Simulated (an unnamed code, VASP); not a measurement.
# One calculation of CO2, two programs

The input POSCAR:

```
CO2
1.0
   -1.9548127153      1.9548127153      2.9673315043
    1.9548127153     -1.9548127153      2.9673315043
    1.9548127153      1.9548127153     -2.9673315043
C O
2 4
Direct
    0.0000000000      0.0000000000      0.0000000000
    0.7500000000      0.2500000000      0.5000000000
    0.3750000000      0.2923507872      0.4173507872
    0.7076492128      0.1250000000      0.0826492128
    0.8750000000      0.9576492128      0.5826492128
    0.0423507872      0.6250000000      0.9173507872
```

Contents of INCAR.step1:

```
PREC = Accurate
ENCUT = 520
EDIFF = 1E-5
ISMEAR = 1
SIGMA = 0.2
LREAL = False
LASPH = True
NELM = 60
ALGO = Normal
ISIF = 2
LWAVE = True
NBANDS = 25
GGA = PE
```

The input INCAR.step2:

```
PREC = Accurate
ENCUT = 520
EDIFF = 1E-6
ISMEAR = 1
SIGMA = 0.2
LREAL = False
LASPH = True
NELM = 60
ALGO = Normal
ISIF = 2
LWAVE = False
LCHARG = True
GGA = PE
LHFCALC = True
HFSCREEN = 0.2079
PRECFOCK = Fast
LELF = True
LVHAR = True
NBANDS = 25
ISTART = 1
```

The input KPOINTS:

```
regular mesh
0
Gamma
  4 4 4
```

Input for the unnamed code:

```yaml
crystal:
  lattice:
    - [-1.9548127153, 1.9548127153, 2.9673315043]
    - [1.9548127153, -1.9548127153, 2.9673315043]
    - [1.9548127153, 1.9548127153, -2.9673315043]
  atoms:
    - { symbol: C, position: [0.0, 0.0, 0.0] }
    - { symbol: C, position: [0.75, 0.25, 0.5] }
    - { symbol: O, position: [0.375, 0.2923507872, 0.4173507872] }
    - { symbol: O, position: [0.7076492128, 0.125, 0.0826492128] }
    - { symbol: O, position: [0.875, 0.9576492128, 0.5826492128] }
    - { symbol: O, position: [0.0423507872, 0.625, 0.9173507872] }
kpoints:
  mp_grid: { grid: [4, 4, 4] }
hamiltonian:
  xc: hse06
scf:
  occupations: { method: cold, width: 0.2 }
  n_extra_bands: 5
output:
  forces: true
  stress: true
  eigenvalues: true
```

Alike in both runs: task single point; functional HSE06; k mesh 4 × 4 × 4; no spin polarisation.

```csv
,VASP,unnamed code
version,VASP 6.6.1,unnamed code
potentials or method,"VASP PAW PBE potentials, release 64 (C, O)",plane waves
plane-wave cutoff (eV),520,420
occupations,"methfessel-paxton of order 1, width 0.2 eV","cold, width 0.2 eV"
valence electrons in the cell,32,32
```

The unnamed code gave:

- gap on the k mesh at the Fermi level (eV): 9.97
- pressure (GPa): -3.8
- traceless stress, the component that is largest in VASP (GPa): 1.15
- rms of the force components (eV/Å): 0.194

Question: What did VASP give for the same quantities?

Answer: gap on the k mesh at the Fermi level (eV): 9.90; pressure (GPa): -1.8; traceless stress, the component that is largest in VASP (GPa): 0.95; rms of the force components (eV/Å): 0.145.

Atom by atom the forces differ by 0.049 eV/Å (rms over components). The unnamed code's warnings: stress exchange threshold loose, stress scf threshold loose.

The k mesh is coarse, so the values compare programs but aren't converged.

Time and hardware:

|  | unnamed code | VASP |
| --- | --- | --- |
| wall time | 12 s | not given |
| run on | 4 threads | 1 core |
| processor | Arm Neoverse N1 | Intel Xeon Platinum 8488C (Sapphire Rapids) |
| launch command | `dft run input.yaml --threads 4 --pin off --max-ram 4608MiB --backend cpu --events-out ev --progress --plain --runs-dir out` | `mpirun -np 1 vasp_std > vasp.out` |

Each time is that of a single run on a host shared with other jobs, which can slow it. A run may also have computed things that aren't shown. The unnamed code was a development build. These times show the scale of the cost.
